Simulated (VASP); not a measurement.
# Al4Ga3 (P-3m1) in VASP: single point with PBE

Aim: the single point of Al4Ga3 with PBE.

Program: VASP 6.6.1. These are calculated values, not measurements. Logs are shortened: lines on timing, memory, paths and dates and some standing lists are left out, and cuts for length are marked.

**1. The cell of the first run**

Symmetry: P-3m1, No. 164, trigonal system. Conventional cell: a = 2.915 Å, b = 2.915 Å, c = 16.519 Å, α = 90.00°, β = 90.00°, γ = 120.00°. Within 3.8 Å of Al (site symmetry 3m) lie 6 Ga at 2.91 to 2.92 Å and 6 Al at 2.92 Å. Al (site symmetry 3m) has 9 Al at 2.84 to 2.92 Å and 3 Ga at 2.89 Å within 3.7 Å. Within 3.8 Å of Ga (site symmetry 3m) lie 6 Al at 2.89 to 2.92 Å and 6 Ga at 2.92 Å. Ga (site symmetry -3m) has 6 Al at 2.91 Å and 6 Ga at 2.92 Å within 3.8 Å.

The cell was generated, and may not be a known phase.

**2. Single point, PBE**

INCAR reads:

```
ALGO     = Normal         # electronic algorithm
EDIFF    = 1E-6           # SCF threshold, eV
ENCUT    = 500            # plane-wave cutoff, eV
GGA      = PE             # functional
GGA_COMPAT= F            
ISIF     = 2              # what is computed and relaxed
ISMEAR   = 0              # smearing method
LASPH    = T              # aspherical terms in the spheres
LCHARG   = T              # write CHGCAR
LELF     = T              # ELF
LREAL    = F              # projectors in reciprocal space
LVHAR    = T            
LWAVE    = F              # write WAVECAR
NBANDS   = 34             # bands
NELM     = 120            # most SCF steps
PREC     = Accurate       # precision mode
SIGMA    = 0.2            # smearing width, eV
```

KPOINTS reads:

```
k-points
0
Gamma
  6 6 2
```

POSCAR reads:

```
Al4Ga3
1.0
    2.9152408530      0.0000000000      0.0000000000
   -1.4576204265      2.5246726368      0.0000000000
    0.0000000000      0.0000000000     16.5189905167
Al Ga
4 3
Direct
    0.3333333333      0.6666666667      0.3564769601
    0.6666666667      0.3333333333      0.6435230399
    0.6666666667      0.3333333333      0.9307040321
    0.3333333333      0.6666666667      0.0692959679
    0.0000000000      0.0000000000      0.2118099565
    0.0000000000      0.0000000000      0.7881900435
    0.0000000000      0.0000000000      0.5000000000
```

Potentials or basis: VASP PAW PBE potentials, release 64 (Al, Ga_d).

Run with:

```bash
$ cat potpaw_PBE.64/Al/POTCAR potpaw_PBE.64/Ga_d/POTCAR > POTCAR
$ mpirun -np 1 vasp_std > vasp.out
```

OUTCAR:

```text
EDIFF = 1E-6
   ENCUT = 500
   GGA = PE
   ISIF = 2
   ISMEAR = 0
   LASPH = T
   LREAL = F
   NELM = 120
   PREC = Accurate

 ion  position               nearest neighbor table
   1  0.333  0.667  0.356-   7 2.91   7 2.91   7 2.91   5 2.92   5 2.92   5 2.92
   2  0.667  0.333  0.644-   7 2.91   7 2.91   7 2.91   6 2.92   6 2.92   6 2.92
   3  0.667  0.333  0.931-   4 2.84   4 2.84   4 2.84   6 2.89   6 2.89   6 2.89
   4  0.333  0.667  0.069-   3 2.84   3 2.84   3 2.84   5 2.89   5 2.89   5 2.89
   5  0.000  0.000  0.212-   4 2.89   4 2.89   4 2.89   1 2.92   1 2.92   1 2.92
   6  0.000  0.000  0.788-   3 2.89   3 2.89   3 2.89   2 2.92   2 2.92   2 2.92
   7  0.000  0.000  0.500-   1 2.91   2 2.91   1 2.91   2 2.91   2 2.91   1 2.91

  LATTYP: Found a hexagonal cell.
 ALAT       =     2.9152408530
 C/A-ratio  =     5.6664239250

  Lattice vectors:

 A1 = (   2.9152408530,   0.0000000000,   0.0000000000)
 A2 = (  -1.4576204265,   2.5246726368,   0.0000000000)
 A3 = (   0.0000000000,   0.0000000000,  16.5189905167)

Analysis of symmetry for initial positions (statically):
=====================================================================
 Subroutine PRICEL returns:
 Original cell was already a primitive cell.

 Routine SETGRP: Setting up the symmetry group for a
 hexagonal supercell.

 Subroutine GETGRP returns: Found 12 space group operations
 (whereof 12 operations were pure point group operations)
 out of a pool of 24 trial point group operations.

The static configuration has the point symmetry D_3d.

Analysis of symmetry for dynamics (positions and initial velocities):
=====================================================================
 Subroutine PRICEL returns:
 Original cell was already a primitive cell.

 Routine SETGRP: Setting up the symmetry group for a
 hexagonal supercell.

 Subroutine GETGRP returns: Found 12 space group operations
 (whereof 12 operations were pure point group operations)
 out of a pool of 24 trial point group operations.

The dynamic configuration has the point symmetry D_3d.

 Subroutine INISYM returns: Found 12 space group operations
 (whereof 12 operations are pure point group operations),
 and found     1 'primitive' translations

----------------------------------------------------------------------------------------

                                     Primitive cell

  volume of cell :     121.5802

  direct lattice vectors                    reciprocal lattice vectors
     2.915240853  0.000000000  0.000000000     0.343024831  0.198045478  0.000000000
    -1.457620426  2.524672637  0.000000000     0.000000000  0.396090957  0.000000000
     0.000000000  0.000000000 16.518990517     0.000000000  0.000000000  0.060536387

  length of vectors
     2.915240853  2.915240853 16.518990517     0.396090957  0.396090957  0.060536387

  position of ions in fractional coordinates (direct lattice)
     0.333333333  0.666666667  0.356476960
     0.666666667  0.333333333  0.643523040
     0.666666667  0.333333333  0.930704032
     0.333333333  0.666666667  0.069295968
     0.000000000  0.000000000  0.211809956
     0.000000000  0.000000000  0.788190044
     0.000000000  0.000000000  0.500000000

  ion indices of the primitive-cell ions
   primitive index   ion index
                 1           1
                 2           2
                 3           3
                 4           4
                 5           5
                 6           6
                 7           7

----------------------------------------------------------------------------------------

 KPOINTS: k-points

Automatic generation of k-mesh.
 Grid dimensions read from file:
 generate k-points for:    6    6    2

 Generating k-lattice:

  Cartesian coordinates                     Fractional coordinates (reciprocal lattice)
     0.057170805  0.033007580  0.000000000     0.166666667  0.000000000  0.000000000
     0.000000000  0.066015159  0.000000000     0.000000000  0.166666667  0.000000000
     0.000000000  0.000000000  0.030268193     0.000000000  0.000000000  0.500000000

  Length of vectors
     0.066015159  0.066015159  0.030268193

  Shift w.r.t. Gamma in fractional coordinates (k-lattice)
     0.000000000  0.000000000  0.000000000

 Subroutine IBZKPT returns following result:
 ===========================================

 Found     14 irreducible k-points:

 Following reciprocal coordinates:
            Coordinates               Weight
  0.000000  0.000000  0.000000      1.000000
  0.166667  0.000000  0.000000      6.000000
  0.333333  0.000000  0.000000      6.000000
  0.500000  0.000000  0.000000      3.000000
  0.166667  0.166667  0.000000      6.000000
  0.333333  0.166667  0.000000     12.000000
  0.333333  0.333333  0.000000      2.000000
  0.000000  0.000000  0.500000      1.000000
  0.166667  0.000000  0.500000      6.000000
  0.333333  0.000000  0.500000      6.000000
  0.500000  0.000000  0.500000      3.000000
  0.166667  0.166667  0.500000      6.000000
  0.333333  0.166667  0.500000     12.000000
  0.333333  0.333333  0.500000      2.000000
   k-points           NKPTS =     14   k-points in BZ     NKDIM =     14   number of bands    NBANDS=     34
   number of dos      NEDOS =    301   number of ions     NIONS =      7
   total plane-waves  NPLWV =  69120
   dimension x,y,z NGX =    24 NGY =   24 NGZ =  120
   dimension x,y,z NGXF=    48 NGYF=   48 NGZF=  240
   ions per type =               4   3
   NGX,Y,Z   is equivalent  to a cutoff of  13.69, 13.69, 12.08 a.u.
   NGXF,Y,Z  is equivalent  to a cutoff of  27.37, 27.37, 24.15 a.u.
 SYSTEM =  unknown system
   PREC   = accura    normal or accurate (medium, high low for compatibility)
   ISTART =      0    job   : 0-new  1-cont  2-samecut
   ICHARG =      2    charge: 1-file 2-atom 10-const
   ISPIN  =      1    spin polarized calculation?
   LNONCOLLINEAR =      F non collinear calculations
   LSORBIT =      F    spin-orbit coupling
   LASPH  =      T    aspherical Exc in radial PAW
   ENCUT  =  500.0 eV  36.75 Ry    6.06 a.u.   5.32  5.32 30.12*2*pi/ulx,y,z
   NELM   =    120;   NELMIN=  2; NELMDL= -5     # of ELM steps
   EDIFF  = 0.1E-05   stopping-criterion for ELM
   LREAL  =      F    real-space projection
   EDIFFG = 0.1E-04   stopping-criterion for IOM
   NSW    =      0    number of steps for IOM
   IBRION =     -1    ionic relax: 0-MD 1-quasi-New 2-CG
   NFREE  =      0    steps in history (QN), initial steepest desc. (CG)
   ISIF   =      2    stress and relaxation
   ISYM   =      2    0-nonsym 1-usesym 2-fastsym
   POTIM  = 0.5000    time-step for ionic-motion
   TEBEG  =    0.0;   TEEND  =   0.0 temperature during run
   PSTRESS=    0.0 pullay stress
   NELECT =      51.0000    total number of electrons
   NUPDOWN=      -1.0000    fix difference up-down
   EMIN   =  10.00;   EMAX   =-10.00  energy-range for DOS
   EFERMI =   0.00;   METHOD = LEGACY
   ISMEAR =     0;   SIGMA  =   0.20  broadening in eV -4-tet -1-fermi 0-gaus
   EFERMI_NEDOS =   21; number of points for ismear=-14 and -15
   IALGO  =     38    algorithm
   IMIX   =      4    mixing-type and parameters
     AMIX     =   0.40;   BMIX     =  1.00
     AMIX_MAG =   1.60;   BMIX_MAG =  1.00
  volume/ion in A,a.u.               =      17.37       117.21
  Fermi-wavevector in a.u.,A,eV,Ry     =   1.225492  2.315844 20.433653  1.501831
  Thomas-Fermi vector in A             =   2.360528
   LORBIT       =      0    0 simple, 1 ext, 2 COOP (PROOUT), +10 PAW based schemes
   GGA     = PE    functional components
   LHFCALC =     F    Hartree Fock is set to
   AEXX    =    0.0000 exact exchange contribution
   IVDW    =     0    specifies the selected vdW correction
   LEPSILON=     F    determine dielectric tensor
   LRPA    =     F    only Hartree local field effects (RPA)
 non-spin polarized calculation
 Gauss-broadening in eV      SIGMA  =   0.20
  energy-cutoff  :      500.00
  volume of cell :      121.58
 maximum number of plane-waves:      3132
 NGX is ok and might be reduce to    24
   NGX = 11   NGY = 11   NGZ = 61

 number of electron      50.9999979 magnetization

 Free energy of the ion-electron system (eV)
  ---------------------------------------------------
  ext. energy  EPLUGINS =         0.00000000
  ---------------------------------------------------
  free energy    TOTEN  =       -23.64585885 eV

  energy without entropy =      -23.59582558  energy(sigma->0) =      -23.62084221

 E-fermi :   6.9884     XC(G=0): -10.6246

 val. band max:        6.8903866730   @ k =   0.0000   0.0000   0.5000
 cond. band min:       7.0080187459   @ k =   0.3333   0.1667   0.5000
 fundamental gap:      0.1176320729
 Fermi energy:         6.9884108451

 k-point     1 :       0.0000    0.0000    0.0000
  band No.  band energies     occupation
      1      -8.0020      2.00000
      2      -7.9729      2.00000
      3      -7.9728      2.00000
      4      -7.9373      2.00000
      5      -7.9373      2.00000
      6      -7.9142      2.00000
[... 26 lines left out ...]
     33      17.6054      0.00000
     34      17.6216      0.00000

 k-point     2 :       0.1667    0.0000    0.0000
  band No.  band energies     occupation
      1      -7.9850      2.00000
      2      -7.9594      2.00000
      3      -7.9592      2.00000
      4      -7.9297      2.00000
      5      -7.9031      2.00000
      6      -7.9031      2.00000
[... 26 lines left out ...]
     33      15.1182      0.00000
     34      15.3660      0.00000

 k-point     3 :       0.3333    0.0000    0.0000
  band No.  band energies     occupation
      1      -8.0420      2.00000
      2      -8.0176      2.00000
      3      -8.0176      2.00000
      4      -7.9275      2.00000
      5      -7.9009      2.00000
      6      -7.9004      2.00000
[... 26 lines left out ...]
     33      11.9336      0.00000
     34      12.8005      0.00000
[... 334 lines left out ...]
 k-point    13 :       0.3333    0.1667    0.5000
  band No.  band energies     occupation
      1      -7.9984      2.00000
      2      -7.9733      2.00000
      3      -7.9733      2.00000
      4      -7.9446      2.00000
      5      -7.9191      2.00000
      6      -7.9189      2.00000
[... 26 lines left out ...]
     33       9.3851      0.00000
     34      10.5548      0.00000

 k-point    14 :       0.3333    0.3333    0.5000
  band No.  band energies     occupation
      1      -7.9108      2.00000
      2      -7.9108      2.00000
      3      -7.8867      2.00000
      4      -7.8867      2.00000
      5      -7.8781      2.00000
      6      -7.8781      2.00000
[... 26 lines left out ...]
     33       7.6502      0.00000
     34       9.5396      0.00000

------------------------ aborting loop because EDIFF is reached ----------------------------------------

  FORCE on cell =-STRESS in cart. coord.  units (eV):
  Direction    XX          YY          ZZ          XY          YZ          ZX
  --------------------------------------------------------------------------------------
  -------------------------------------------------------------------------------------
  Total        0.1169095      0.1169095      0.1034833      0.0000000     -0.0000000      0.0000000
  in kB        1.5406259      1.5406259      1.3636973      0.0000000     -0.0000000      0.0000000
  external PRESSURE =       1.4816497 kB  Pullay stress =       0.0000000 kB

 VOLUME and BASIS-vectors are now :
 -----------------------------------------------------------------------------
  energy-cutoff  :      500.00
  volume of cell :      121.58
      direct lattice vectors                 reciprocal lattice vectors
     2.915240853  0.000000000  0.000000000     0.343024831  0.198045478  0.000000000
    -1.457620426  2.524672637  0.000000000     0.000000000  0.396090957  0.000000000
     0.000000000  0.000000000 16.518990517     0.000000000  0.000000000  0.060536387

 POSITION                                       TOTAL-FORCE (eV/Angst)
 -----------------------------------------------------------------------------------
     -0.00000      1.68312      5.88864        -0.000000     -0.000000     -0.018504
      1.45762      0.84156     10.63035        -0.000000      0.000000      0.018504
      1.45762      0.84156     15.37429         0.000000     -0.000000      0.009230
     -0.00000      1.68312      1.14470        -0.000000      0.000000     -0.009230
      0.00000      0.00000      3.49889         0.000000     -0.000000      0.018050
      0.00000      0.00000     13.02010         0.000000      0.000000     -0.018050
      0.00000      0.00000      8.25950         0.000000      0.000000      0.000000
 -----------------------------------------------------------------------------------
    total drift:                               -0.000000      0.000000      0.000000

  FREE ENERGIE OF THE ION-ELECTRON SYSTEM (eV)
  ---------------------------------------------------
  free  energy   TOTEN  =       -23.6458588450 eV

  energy  without entropy=      -23.5958255841  energy(sigma->0) =      -23.62084221
```

Wall time 58 s (1 thread of Intel Xeon 8481C, shared host); peak memory 0.26 GiB.

Results:

- Free energy: -23.6459 eV
- Pressure: 0.1 GPa
- Largest force: 0.019 eV/Å
- Band gap on the k mesh: zero (an odd number of electrons rules out a gap without spin polarisation)

Forces on the atoms (eV/Å):
```
Al   0.000  0.000 -0.019
Al   0.000  0.000  0.019
Al   0.000  0.000  0.009
Al   0.000  0.000 -0.009
Ga   0.000  0.000  0.018
Ga   0.000  0.000 -0.018
Ga   0.000  0.000  0.000
```

Caveat: the k points lie up to 0.41 Å⁻¹ apart, too coarse for converged energies and pressures of a metal.

The gap in the log of VASP goes by the Fermi energy; the results here count the filled bands.